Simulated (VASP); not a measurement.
The system is Li2MgH.

```
Li Mg H
1.0
     3.57094    0.00000    0.00000
    -1.78547    3.09252    0.00000
     0.00000    0.00000    6.31525
Li Mg H
2 1 1
Direct
  0.00000 0.00000 0.00000
  0.33333 0.66667 0.62142
  0.00000 0.00000 0.39646
  0.33333 0.66667 0.92538
```

* Program: VASP 6.6.1
* Task: relaxation of cell and atoms
* Functional: PBE
* Potentials or basis: VASP PAW PBE potentials, release 64 (Li_sv, Mg_sv, H)
* Cutoff: 750 eV
* k mesh: 6 × 6 × 4
* Occupations: gaussian, width 0.1 eV
* Spin: no spin polarisation

At the start: pressure 1.4 GPa; volume 17.44 Å³/atom.

**Question.** Where does the relaxation end?

**Answer.** Over 15 steps the energy falls by 381.1 meV/atom and the volume is 16.07 Å³/atom (-7.8 %); space group P3m1 (No. 156, to 0.1 Å) before and after.

The path:
```tsv
step	energy change (eV)	largest force (eV/Å)	pressure (GPa)	volume (Å³)
1	0.0000	1.6411	1.37	69.74
2	-0.3973	1.3541	0.11	71.17
3	-1.1647	0.4234	-2.33	74.53
4	-0.3693	1.3248	-3.57	77.45
5	-1.2315	0.5301	-2.50	75.62
6	-1.2330	0.5089	-2.50	75.50
7	-1.3547	0.5609	-1.25	70.29
8	-1.3638	0.5744	-0.73	68.75
9	-1.4226	0.5201	-0.24	66.87
10	-1.4668	0.4142	1.72	61.40
11	-1.4772	0.3505	0.97	63.16
12	-1.5149	0.1725	0.17	64.38
13	-1.5211	0.1182	-0.24	65.08
14	-1.5241	0.0433	-0.03	64.43
15	-1.5242	0.0292	0.01	64.30
```

Final structure:
```
CELL_PARAMETERS angstrom
3.05556 0.00000 0.00000
-1.52778 2.64619 0.00000
0.00000 0.00000 7.95239
ATOMIC_POSITIONS crystal
Li 0.00000 0.00000 0.98725
Li 0.33333 0.66667 0.67825
Mg 0.00000 0.00000 0.37312
H 0.33333 0.66667 0.90464
```

Caveat: a cell axis changed by over 15 % at a fixed basis, so the end point is rough.

Time and hardware: the PBE cell relaxation behind this (4 atoms in its input) took 5.6 min of wall time on one MPI rank of Intel Xeon Platinum 8259CL (Skylake/Cascade Lake). Command: `mpirun -np 1 vasp_std > vasp.out`. The host was shared with other jobs, which can slow a run.
